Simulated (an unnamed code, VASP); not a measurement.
## Si4C in VASP and in the unnamed code

The input INCAR:

```
SYSTEM = Si4C
  ALGO = Normal
  EDIFF = 1E-6
  EDIFFG = -0.04
  ENCUT = 600
  GGA = PE
  IBRION = 2
  ISIF = 3
  ISMEAR = 0
  LASPH = .TRUE.
  LCHARG = .FALSE.
  LREAL = .FALSE.
  LWAVE = .FALSE.
  NELM = 80
  NSW = 90
  PREC = Accurate
  SIGMA = 0.1
```

KPOINTS

```
k-points
0
G
  6 6 1
  0 0 0
```

File POSCAR:

```
Si4C
1.0
    2.7564211000      0.0000000000      0.0000000000
   -1.3782105500      2.3871306900      0.0000000000
    0.0000000000      0.0000000000     22.3704998500
Si C
8 2
Direct
    0.3333333300      0.6666666700      0.0000000000
    0.3333333300      0.6666666700      0.2000000000
    0.3333333300      0.6666666700      0.4000000000
    0.3333333300      0.6666666700      0.6000000000
    0.3333333300      0.6666666700      0.8000000000
    0.6666666700      0.3333333300      0.3000000000
    0.6666666700      0.3333333300      0.5000000000
    0.6666666700      0.3333333300      0.7000000000
    0.6666666700      0.3333333300      0.1000000000
    0.6666666700      0.3333333300      0.9000000000
```

Input for the unnamed code:

```yaml
crystal:
  lattice:
    - [2.7564211, 0.0, 0.0]
    - [-1.37821055, 2.38713069, 0.0]
    - [0.0, 0.0, 22.37049985]
  atoms:
    - { symbol: Si, position: [0.33333333, 0.66666667, 0.0] }
    - { symbol: Si, position: [0.33333333, 0.66666667, 0.2] }
    - { symbol: Si, position: [0.33333333, 0.66666667, 0.4] }
    - { symbol: Si, position: [0.33333333, 0.66666667, 0.6] }
    - { symbol: Si, position: [0.33333333, 0.66666667, 0.8] }
    - { symbol: Si, position: [0.66666667, 0.33333333, 0.3] }
    - { symbol: Si, position: [0.66666667, 0.33333333, 0.5] }
    - { symbol: Si, position: [0.66666667, 0.33333333, 0.7] }
    - { symbol: C, position: [0.66666667, 0.33333333, 0.1] }
    - { symbol: C, position: [0.66666667, 0.33333333, 0.9] }
basis:
  ecutwfc: 420
kpoints:
  mp_grid: { grid: [6, 6, 1] }
hamiltonian:
  xc: pbe
scf:
  occupations: { method: gaussian, width: 0.1 }
  lower_state_search: "off"
output:
  forces: true
  stress: true
  eigenvalues: true
relax:
  adjacent_minimum: "off"
  f_tol: 0.04
  max_steps: 70
  cell: { stress_tol: 0.4 }
```

Alike in both runs: task relaxation of cell and atoms; functional PBE; k mesh 6 × 6 × 1; occupations gaussian, width 0.1 eV; no spin polarisation.

```csv
,VASP,unnamed code
version,VASP 6.6.1,unnamed code
potentials or method,"VASP PAW PBE potentials, release 64 (Si, C)","scalar-relativistic, plane waves, PAW"
plane-wave cutoff (eV),600,420
valence electrons in the cell,40,40
```

The unnamed code gave:

- gap on the k mesh at the Fermi level, each at its own relaxed structure (eV): none
- relaxed volume (Å³/atom): 12.73
- relaxed length of the cell vector where the two differ most in proportion (Å): 2.938

Question: Which values does VASP return?

Answer: gap on the k mesh at the Fermi level, each at its own relaxed structure (eV): none; relaxed volume (Å³/atom): 13.55; relaxed length of the cell vector where the two differ most in proportion (Å): 3.004.

A gap of «none» marks a metal or a gap that the smearing closes. One of these differences is far larger than is usual between the two programs; its cause wasn't traced.

The k mesh is coarse, so the values compare programs but aren't converged.

Time and hardware:

- unnamed code: 43 s of wall time on 1 thread of an Intel Xeon Platinum 8488C (Sapphire Rapids), started by `dft run input.yaml --threads 1 --pin off --max-ram 2560MiB --backend cpu --events-out ev --progress --plain --runs-dir out`.

Each time is that of a single run on a host shared with other jobs, which can slow it. The unnamed code's time covers its whole relaxation, of 20 steps. The unnamed code was a development build. These times show the scale of the cost.
